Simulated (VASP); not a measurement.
# Mn (Fd-3m) in VASP: a series of runs

Runs on Mn. Level: PBEsol. Tasks: single point, relaxation of cell and atoms.

All numbers are computed with VASP 6.6.1; they aren't measurements. Logs are shortened: lines on timing, memory, paths and dates and some standing lists are left out, and cuts for length are marked.

## (1) The cell of the first run

The structure is cubic, space group Fd-3m (No. 227). The conventional cell has a = 4.882 Å, b = 4.882 Å, c = 4.882 Å, α = 90.00°, β = 90.00°, γ = 90.00°. Within 2.8 Å of Mn (site symmetry -43m) lie 4 Mn at 2.11 Å.

## (2) Single point, PBEsol

INCAR

```
SYSTEM = Mn
PREC     = Accurate       ! precision mode
ENCUT    = 520            ! plane-wave cutoff, eV
EDIFF    = 1E-7           ! SCF threshold, eV
ISMEAR   = 0              ! smearing method
SIGMA    = 0.1            ! smearing width, eV
LREAL    = .False.        ! projectors in reciprocal space
LASPH    = .True.         ! aspherical terms in the spheres
NELM     = 100            ! most SCF steps
ALGO     = Normal         ! electronic algorithm
ISIF     = 2              ! what is computed and relaxed
LWAVE    = .False.        ! write WAVECAR
LCHARG   = .True.         ! write CHGCAR
GGA      = PS             ! functional
LELF     = .True.         ! ELF
LVHAR    = .True.       
NBANDS   = 20             ! bands
```

KPOINTS

```
regular mesh
0
Gamma
  20 20 20
  0 0 0
```

POSCAR

```
Mn
1.0
    0.0000000000      2.4411885590      2.4411885590
    2.4411885590      0.0000000000      2.4411885590
    2.4411885590      2.4411885590      0.0000000000
Mn
2
Direct
    0.5000000000      0.5000000000      0.5000000000
    0.7500000000      0.7500000000      0.7500000000
```

Potentials or basis: VASP PAW PBE potentials, release 64 (Mn_pv).

The run is started by

```bash
$ cat potpaw_PBE.64/Mn_pv/POTCAR > POTCAR
$ mpirun -np 1 vasp_std > vasp.out
```

OUTCAR:

```text
SYSTEM = Mn
   PREC = Accurate
   ENCUT = 520
   EDIFF = 1E-7
   ISMEAR = 0
   LREAL = .False.
   LASPH = .True.
   NELM = 100
   ISIF = 2
   GGA = PS

 ion  position               nearest neighbor table
   1  0.500  0.500  0.500-   2 2.11   2 2.11   2 2.11   2 2.11
   2  0.750  0.750  0.750-   1 2.11   1 2.11   1 2.11   1 2.11

  LATTYP: Found a face centered cubic cell.
 ALAT       =     4.8823771180

  Lattice vectors:

 A1 = (   0.0000000000,   2.4411885590,   2.4411885590)
 A2 = (   2.4411885590,   0.0000000000,   2.4411885590)
 A3 = (   2.4411885590,   2.4411885590,   0.0000000000)

Analysis of symmetry for initial positions (statically):
=====================================================================
 Subroutine PRICEL returns:
 Original cell was already a primitive cell.

 Routine SETGRP: Setting up the symmetry group for a
 face centered cubic supercell.

 Subroutine GETGRP returns: Found 48 space group operations
 (whereof 24 operations were pure point group operations)
 out of a pool of 48 trial point group operations.

The static configuration has the point symmetry T_d .
 The point group associated with its full space group is O_h .

Analysis of symmetry for dynamics (positions and initial velocities):
=====================================================================
 Subroutine PRICEL returns:
 Original cell was already a primitive cell.

 Routine SETGRP: Setting up the symmetry group for a
 face centered cubic supercell.

 Subroutine GETGRP returns: Found 48 space group operations
 (whereof 24 operations were pure point group operations)
 out of a pool of 48 trial point group operations.

The dynamic configuration has the point symmetry T_d .
 The point group associated with its full space group is O_h .

 Subroutine INISYM returns: Found 48 space group operations
 (whereof 24 operations are pure point group operations),
 and found     1 'primitive' translations

----------------------------------------------------------------------------------------

                                     Primitive cell

  volume of cell :      29.0960

  direct lattice vectors                    reciprocal lattice vectors
     0.000000000  2.441188559  2.441188559    -0.204818263  0.204818263  0.204818263
     2.441188559  0.000000000  2.441188559     0.204818263 -0.204818263  0.204818263
     2.441188559  2.441188559  0.000000000     0.204818263  0.204818263 -0.204818263

  length of vectors
     3.452361968  3.452361968  3.452361968     0.354755638  0.354755638  0.354755638

  position of ions in fractional coordinates (direct lattice)
     0.500000000  0.500000000  0.500000000
     0.750000000  0.750000000  0.750000000

  ion indices of the primitive-cell ions
   primitive index   ion index
                 1           1
                 2           2

----------------------------------------------------------------------------------------

 KPOINTS: regular mesh

Automatic generation of k-mesh.
 Grid dimensions read from file:
 generate k-points for:   20   20   20

 Generating k-lattice:

  Cartesian coordinates                     Fractional coordinates (reciprocal lattice)
    -0.010240913  0.010240913  0.010240913     0.050000000  0.000000000  0.000000000
     0.010240913 -0.010240913  0.010240913     0.000000000  0.050000000  0.000000000
     0.010240913  0.010240913 -0.010240913     0.000000000  0.000000000  0.050000000

  Length of vectors
     0.017737782  0.017737782  0.017737782

  Shift w.r.t. Gamma in fractional coordinates (k-lattice)
     0.000000000  0.000000000  0.000000000

 Subroutine IBZKPT returns following result:
 ===========================================

 Found    256 irreducible k-points:

 Following reciprocal coordinates:
            Coordinates               Weight
  0.000000  0.000000  0.000000      1.000000
  0.050000  0.000000  0.000000      8.000000
  0.100000  0.000000  0.000000      8.000000
  0.150000  0.000000  0.000000      8.000000
  0.200000  0.000000  0.000000      8.000000
  0.250000  0.000000  0.000000      8.000000
[... 16 lines left out ...]
 -0.400000  0.050000  0.000000     24.000000
 -0.350000  0.050000  0.000000     24.000000
 [... further k-points ...]
   k-points           NKPTS =    256   k-points in BZ     NKDIM =    256   number of bands    NBANDS=     20
   number of dos      NEDOS =    301   number of ions     NIONS =      2
   total plane-waves  NPLWV =  21952
   dimension x,y,z NGX =    28 NGY =   28 NGZ =   28
   dimension x,y,z NGXF=    56 NGYF=   56 NGZF=   56
   ions per type =               2
   NGX,Y,Z   is equivalent  to a cutoff of  13.48, 13.48, 13.48 a.u.
   NGXF,Y,Z  is equivalent  to a cutoff of  26.97, 26.97, 26.97 a.u.
 SYSTEM =  Mn
   PREC   = accura    normal or accurate (medium, high low for compatibility)
   ISTART =      0    job   : 0-new  1-cont  2-samecut
   ICHARG =      2    charge: 1-file 2-atom 10-const
   ISPIN  =      1    spin polarized calculation?
   LNONCOLLINEAR =      F non collinear calculations
   LSORBIT =      F    spin-orbit coupling
   LASPH  =      T    aspherical Exc in radial PAW
   ENCUT  =  520.0 eV  38.22 Ry    6.18 a.u.   6.42  6.42  6.42*2*pi/ulx,y,z
   NELM   =    100;   NELMIN=  2; NELMDL= -5     # of ELM steps
   EDIFF  = 0.1E-06   stopping-criterion for ELM
   LREAL  =      F    real-space projection
   EDIFFG = 0.1E-05   stopping-criterion for IOM
   NSW    =      0    number of steps for IOM
   IBRION =     -1    ionic relax: 0-MD 1-quasi-New 2-CG
   NFREE  =      0    steps in history (QN), initial steepest desc. (CG)
   ISIF   =      2    stress and relaxation
   ISYM   =      2    0-nonsym 1-usesym 2-fastsym
   POTIM  = 0.5000    time-step for ionic-motion
   TEBEG  =    0.0;   TEEND  =   0.0 temperature during run
   PSTRESS=    0.0 pullay stress
   NELECT =      26.0000    total number of electrons
   NUPDOWN=      -1.0000    fix difference up-down
   EMIN   =  10.00;   EMAX   =-10.00  energy-range for DOS
   EFERMI =   0.00;   METHOD = LEGACY
   ISMEAR =     0;   SIGMA  =   0.10  broadening in eV -4-tet -1-fermi 0-gaus
   EFERMI_NEDOS =   21; number of points for ismear=-14 and -15
   IALGO  =     38    algorithm
   IMIX   =      4    mixing-type and parameters
     AMIX     =   0.40;   BMIX     =  1.00
     AMIX_MAG =   1.60;   BMIX_MAG =  1.00
  volume/ion in A,a.u.               =      14.55        98.17
  Fermi-wavevector in a.u.,A,eV,Ry     =   1.576841  2.979798 33.829909  2.486428
  Thomas-Fermi vector in A             =   2.677613
   LORBIT       =      0    0 simple, 1 ext, 2 COOP (PROOUT), +10 PAW based schemes
   GGA     = PS    functional components
   LHFCALC =     F    Hartree Fock is set to
   AEXX    =    0.0000 exact exchange contribution
   IVDW    =     0    specifies the selected vdW correction
   LEPSILON=     F    determine dielectric tensor
   LRPA    =     F    only Hartree local field effects (RPA)
 non-spin polarized calculation
 Gauss-broadening in eV      SIGMA  =   0.10
  energy-cutoff  :      520.00
  volume of cell :       29.10
 maximum number of plane-waves:       817
 NGX is ok and might be reduce to    28
   NGX = 13   NGY = 13   NGZ = 13

 number of electron      26.0000005 magnetization

 Free energy of the ion-electron system (eV)
  ---------------------------------------------------
  ext. energy  EPLUGINS =         0.00000000
  ---------------------------------------------------
  free energy    TOTEN  =       -16.46703781 eV

  energy without entropy =      -16.45946244  energy(sigma->0) =      -16.46325012

 E-fermi :   6.3162     XC(G=0): -12.0911

 val. band max:        6.3103374693   @ k =  -0.3000   0.4000   0.1500
 cond. band min:       6.3181803441   @ k =  -0.3500   0.4000   0.1000
 fundamental gap:      0.0078428748
 Fermi energy:         6.3162350137

 k-point     1 :       0.0000    0.0000    0.0000
  band No.  band energies     occupation
      1     -41.4632      2.00000
      2     -41.4632      2.00000
      3     -41.4632      2.00000
      4     -40.6572      2.00000
      5     -40.6572      2.00000
      6     -40.6572      2.00000
[... 12 lines left out ...]
     19      21.2217      0.00000
     20      21.2217      0.00000

 k-point     2 :       0.0500    0.0000    0.0000
  band No.  band energies     occupation
      1     -41.4658      2.00000
      2     -41.4658      2.00000
      3     -41.4632      2.00000
      4     -40.6577      2.00000
      5     -40.6545      2.00000
      6     -40.6545      2.00000
[... 12 lines left out ...]
     19      20.8215      0.00000
     20      20.8215      0.00000

 k-point     3 :       0.1000    0.0000    0.0000
  band No.  band energies     occupation
      1     -41.4734      2.00000
      2     -41.4734      2.00000
      3     -41.4633      2.00000
      4     -40.6593      2.00000
      5     -40.6469      2.00000
      6     -40.6469      2.00000
[... 12 lines left out ...]
     19      20.3041      0.00000
     20      20.3041      0.00000

 k-point     4 :       0.1500    0.0000    0.0000
  band No.  band energies     occupation
      1     -41.4848      2.00000
      2     -41.4848      2.00000
      3     -41.4635      2.00000
      4     -40.6616      2.00000
      5     -40.6354      2.00000
      6     -40.6354      2.00000
[... 12 lines left out ...]
     19      19.8186      0.00000
     20      19.8186      0.00000

 k-point     5 :       0.2000    0.0000    0.0000
  band No.  band energies     occupation
      1     -41.4988      2.00000
      2     -41.4988      2.00000
      3     -41.4639      2.00000
      4     -40.6643      2.00000
      5     -40.6213      2.00000
      6     -40.6213      2.00000
[... 12 lines left out ...]
     19      19.3737      0.00000
     20      19.3737      0.00000
[... 353 lines left out ...]
      6     -40.5499      2.00000
[... 12 lines left out ...]
     19      17.5846      0.00000
     20      17.6350      0.00000

 k-point    22 :      -0.4500    0.0500    0.0000
  band No.  band energies     occupation
      1     -41.5736      2.00000
      2     -41.5592      2.00000
      3     -41.4500      2.00000
      4     -40.6892      2.00000
      5     -40.5603      2.00000
      6     -40.5490      2.00000
[... 12 lines left out ...]
     19      17.4054      0.00000
     20      17.8511      0.00000

 k-point    23 :      -0.4000    0.0500    0.0000
  band No.  band energies     occupation
      1     -41.5699      2.00000
      2     -41.5526      2.00000
      3     -41.4504      2.00000
      4     -40.6878      2.00000
      5     -40.5670      2.00000
      6     -40.5525      2.00000
[... 12 lines left out ...]
     19      17.3418      0.00000
     20      18.1752      0.00000

 k-point    24 :      -0.3500    0.0500    0.0000
  band No.  band energies     occupation
      1     -41.5620      2.00000
      2     -41.5424      2.00000
      3     -41.4510      2.00000
      4     -40.6855      2.00000
      5     -40.5773      2.00000
      6     -40.5602      2.00000
[... 12 lines left out ...]
     19      17.3903      0.00000
     20      18.5901      0.00000

 [... further k-points ...]

------------------------ aborting loop because EDIFF is reached ----------------------------------------

  FORCE on cell =-STRESS in cart. coord.  units (eV):
  Direction    XX          YY          ZZ          XY          YZ          ZX
  --------------------------------------------------------------------------------------
  -------------------------------------------------------------------------------------
  Total        0.1205456      0.1205456      0.1205456     -0.0000000      0.0000000      0.0000000
  in kB        6.6378571      6.6378571      6.6378571     -0.0000000      0.0000000      0.0000000
  external PRESSURE =       6.6378571 kB  Pullay stress =       0.0000000 kB

 VOLUME and BASIS-vectors are now :
 -----------------------------------------------------------------------------
  energy-cutoff  :      520.00
  volume of cell :       29.10
      direct lattice vectors                 reciprocal lattice vectors
     0.000000000  2.441188559  2.441188559    -0.204818263  0.204818263  0.204818263
     2.441188559  0.000000000  2.441188559     0.204818263 -0.204818263  0.204818263
     2.441188559  2.441188559  0.000000000     0.204818263  0.204818263 -0.204818263

 POSITION                                       TOTAL-FORCE (eV/Angst)
 -----------------------------------------------------------------------------------
      2.44119      2.44119      2.44119         0.000000     -0.000000     -0.000000
      3.66178      3.66178      3.66178        -0.000000      0.000000      0.000000
 -----------------------------------------------------------------------------------
    total drift:                                0.000000      0.000000      0.000000

  FREE ENERGIE OF THE ION-ELECTRON SYSTEM (eV)
  ---------------------------------------------------
  free  energy   TOTEN  =       -16.4670378088 eV

  energy  without entropy=      -16.4594624391  energy(sigma->0) =      -16.46325012
```

It took 2 min on 1 thread of Intel Xeon Platinum 8259CL at 2.50GHz (Skylake/Cascade Lake), shared host; peak memory 0.24 GiB.

What came out:

* Free energy: -16.4670 eV
* Pressure: 0.7 GPa
* Band gap on the k mesh: zero (band 13 reaches 6.78 eV, above the bottom of band 14 at 6.05 eV)

Levels at points of the mesh, in eV from the Fermi level:
```
           k point  band 11  band 12  band 13  band 14  band 15  band 16
(0.00, 0.00, 0.00)    -1.75    -1.75     0.47     0.47     0.47     2.40
(0.50, 0.00, 0.00)    -1.80    -1.80    -0.43     1.14     1.14     2.10
(0.50, 0.50, 0.00)    -0.55    -0.55     0.06     0.06     2.33     2.33
```

Caveat: the PAW data sets were made with another functional, which shifts forces and pressure a little; the run has no spin polarisation. Spin polarisation is off, so any magnetic state and its effect on volume and gap are missing.

## (3) Relaxation of cell and atoms, PBEsol

This run uses another cell than the first one, of 14.88 Å³/atom, 1.023 times its volume.

INCAR

```
PREC = Accurate ; ENCUT = 600
EDIFF = 1E-6 ; ISMEAR = 0
SIGMA = 0.1 ; LREAL = False
LASPH = True ; NELM = 100
ALGO = Normal ; ISIF = 3
LWAVE = False ; LCHARG = False
GGA = PS ; IBRION = 2
NSW = 100 ; EDIFFG = -0.01
```

KPOINTS

```
regular mesh
0
Gamma
  20 20 20
```

POSCAR

```
Mn
1.0
    0.0000000000      2.4594973184      2.4594973184
    2.4594973184      0.0000000000      2.4594973184
    2.4594973184      2.4594973184      0.0000000000
Mn
2
Direct
    0.5000000000      0.5000000000      0.5000000000
    0.7500000000      0.7500000000      0.7500000000
```

Potentials or basis: VASP PAW PBE potentials, release 64 (Mn_pv).

The run is started by

```bash
$ cat potpaw_PBE.64/Mn_pv/POTCAR > POTCAR
$ mpirun -np 1 vasp_std > vasp.out
```

Wall time 4 min (1 thread of Intel Xeon Platinum 8259CL at 2.50GHz (Skylake/Cascade Lake), shared host); peak memory 0.26 GiB.

Results (log left out):

* Free energy: -16.4680 eV
* Relaxed volume: 14.60 Å³/atom
* Relaxed cell: a = 3.456 Å, b = 3.456 Å, c = 3.456 Å, α = 60.00°, β = 60.00°, γ = 60.00°
* Space group after relaxing (to 0.05 Å): Fd-3m (No. 227)
* Energy gained by relaxing: 2.6 meV/atom
* Ionic steps: 3
* Pressure after relaxing: 0.0 GPa
* Band gap on the k mesh: zero (band 13 reaches 6.74 eV, above the bottom of band 14 at 6.01 eV)

The path:
| step | energy change (eV) | largest force (eV/Å) | pressure (GPa) | volume (Å³) |
| --- | --- | --- | --- | --- |
| 1 | 0.0000 | 0.0000 | -2.98 | 29.76 |
| 2 | 0.0017 | 0.0000 | 3.69 | 28.58 |
| 3 | -0.0053 | 0.0000 | -0.02 | 29.20 |

Final structure:
```xyz
2
Lattice="0.0000 2.4440 2.4440 2.4440 0.0000 2.4440 2.4440 2.4440 0.0000" Properties=species:S:1:pos:R:3 pbc="T T T"
Mn    2.4440    2.4440    2.4440
Mn    3.6660    3.6660    3.6660
```

Levels at points of the mesh, in eV from the Fermi level:
| k point | band 11 | band 12 | band 13 | band 14 | band 15 | band 16 |
| --- | --- | --- | --- | --- | --- | --- |
| (0.00, 0.00, 0.00) | -1.75 | -1.75 | 0.46 | 0.46 | 0.46 | 2.38 |
| (0.50, 0.00, 0.00) | -1.79 | -1.79 | -0.43 | 1.13 | 1.13 | 2.09 |
| (0.50, 0.50, 0.00) | -0.56 | -0.56 | 0.06 | 0.06 | 2.32 | 2.32 |

Caveat: the PAW data sets were made with another functional, which shifts forces and pressure a little; the run has no spin polarisation. Spin polarisation is off, so any magnetic state and its effect on volume and gap are missing.

## (4) Single point, PBEsol, collinear spin, ferromagnetic start

This run uses another cell than the first one, of 14.88 Å³/atom, 1.023 times its volume.

INCAR

```
ALGO     = Normal         # electronic algorithm
EDIFF    = 1E-7           # SCF threshold, eV
ENCUT    = 520            # plane-wave cutoff, eV
GGA      = PS             # functional
ISIF     = 2              # what is computed and relaxed
ISMEAR   = 0              # smearing method
ISPIN    = 2              # spin polarisation
LASPH    = T              # aspherical terms in the spheres
LCHARG   = F              # write CHGCAR
LMAXMIX  = 4              # l up to which the mixer works
LORBIT   = 11             # projections on sites
LREAL    = F              # projectors in reciprocal space
LWAVE    = F              # write WAVECAR
MAGMOM   = 4 4            # initial moments
NBANDS   = 24             # bands
NELM     = 150            # most SCF steps
PREC     = Accurate       # precision mode
SIGMA    = 0.1            # smearing width, eV
```

KPOINTS

```
k-points
0
Gamma
  6 6 6
```

POSCAR is that of step 3.

The run is started by

```bash
$ cat potpaw_PBE.64/Mn_pv/POTCAR > POTCAR
$ mpirun -np 1 vasp_std > vasp.out
```

It took 14 s on 1 thread of Intel Xeon 6975P-C (Granite Rapids), shared host; peak memory 0.17 GiB.

The run converged. Its results:

| Item | Value |
| --- | --- |
| Free energy | -16.4445 eV |
| Pressure | -2.8 GPa |
| Band gap on the k mesh | zero (filled and empty bands overlap) |
| Net moment | 0.00 μB per cell |
| Valence electrons inside the program's atomic spheres | Mn 12.09 |

Levels at points of the mesh, in eV from the Fermi level:
Spin up:
| k point | band 11 | band 12 | band 13 | band 14 | band 15 | band 16 |
| --- | --- | --- | --- | --- | --- | --- |
| (0.00, 0.00, 0.00) | -1.71 | -1.71 | 0.46 | 0.46 | 0.46 | 2.33 |
| (0.50, 0.00, 0.00) | -1.74 | -1.74 | -0.44 | 1.11 | 1.11 | 2.04 |
| (0.50, 0.50, 0.00) | -0.58 | -0.58 | 0.07 | 0.07 | 2.27 | 2.27 |
Spin down:
| k point | band 10 | band 11 | band 12 | band 13 | band 14 | band 15 | band 16 | band 17 |
| --- | --- | --- | --- | --- | --- | --- | --- | --- |
| (0.00, 0.00, 0.00) | -1.71 | -1.71 | -1.71 | 0.46 | 0.46 | 0.46 | 2.33 | 2.33 |
| (0.50, 0.00, 0.00) | -2.02 | -1.74 | -1.74 | -0.44 | 1.11 | 1.11 | 2.04 | 2.04 |
| (0.50, 0.50, 0.00) | -1.66 | -0.58 | -0.58 | 0.07 | 0.07 | 2.27 | 2.27 | 3.62 |

Caveat: the k points lie up to 0.37 Å⁻¹ apart; the starting moments collapsed, and a magnetic state may lie lower; the PAW data sets were made with another functional, which shifts forces and pressure a little.
